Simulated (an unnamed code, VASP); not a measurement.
This is a calculation of Li2S for VASP 6.6.1.

File INCAR:

```
  PREC = Accurate
  ENCUT = 750
  EDIFF = 1E-6
  ISMEAR = -1
  SIGMA = 0.05
  LREAL = False
  LASPH = True
  NELM = 120
  ALGO = Normal
  ISIF = 2
  LWAVE = False
  LCHARG = False
  GGA = CA
  NBANDS = 13
  GGA_COMPAT = False
```

KPOINTS

```
regular mesh
0
Gamma
  7 7 7
```

POSCAR

```
Li2S
1.0
    0.0000000000      2.8060560982      2.8060560982
    2.8060560982      0.0000000000      2.8060560982
    2.8060560982      2.8060560982      0.0000000000
S Li
1 2
Direct
    0.0000000000      0.0000000000      0.0000000000
    0.7500000000      0.7500000000      0.7500000000
    0.2500000000      0.2500000000      0.2500000000
```

Potentials or basis: VASP PAW LDA potentials, release 64 (S, Li_sv).

Launch:

```sh
$ cat potpaw_LDA.64/S/POTCAR potpaw_LDA.64/Li_sv/POTCAR > POTCAR
$ mpirun -np 1 vasp_std > vasp.out
```

Task: Set up the same calculation for the unnamed code. Potentials there: unnamed-code PAW.

Result: As run (the cutoff follows the program's own potentials):

File input.yaml:

```yaml
crystal:
  lattice:
    - [0.0, 2.8060560982, 2.8060560982]
    - [2.8060560982, 0.0, 2.8060560982]
    - [2.8060560982, 2.8060560982, 0.0]
  atoms:
    - { symbol: S, position: [0.0, 0.0, 0.0] }
    - { symbol: Li, position: [0.75, 0.75, 0.75] }
    - { symbol: Li, position: [0.25, 0.25, 0.25] }
hamiltonian:
  xc: lda
  pseudopotentials: { kind: paw }
kpoints:
  mp_grid: { grid: [7, 7, 7] }
scf:
  occupations: { method: fermi_dirac, width: 0.05 }
output:
  forces: true
  stress: true
  eigenvalues: true
```

Potentials or basis: unnamed-code PAW.

Launch:

```bash
$ dft run input.yaml --threads 1 --pin off --max-ram 3584MiB --backend cpu --events-out ev --progress --plain --runs-dir out
```

Both were run:

|  | VASP | unnamed code | unnamed code less VASP |
| --- | --- | --- | --- |
| gap on the k mesh at the Fermi level (eV) | 3.29 | 3.29 | -0.002 |
| least direct gap on the mesh (eV) | 4.30 | 4.29 | -0.010 |
| pressure (GPa) | -1.1 | -1.1 | +0.08 |

LDA's correlation is that of Perdew and Zunger in VASP and of Perdew and Wang (1992) in the unnamed code.

Noted on the unnamed code's run: odd divisions of the mesh miss points on the zone boundary, where band edges often lie, so the gap on the mesh can be too wide.

Cost of the runs:

- unnamed code: 0.78 s of wall time on 1 thread of an Intel Xeon at 2.3 GHz, started by `dft run input.yaml --threads 1 --pin off --max-ram 3584MiB --backend cpu --events-out ev --progress --plain --runs-dir out`.

Each run was timed once on a host shared with other jobs, which can slow it. A time includes anything else that the run computed. The unnamed code was a development build. These times show the scale of the cost.
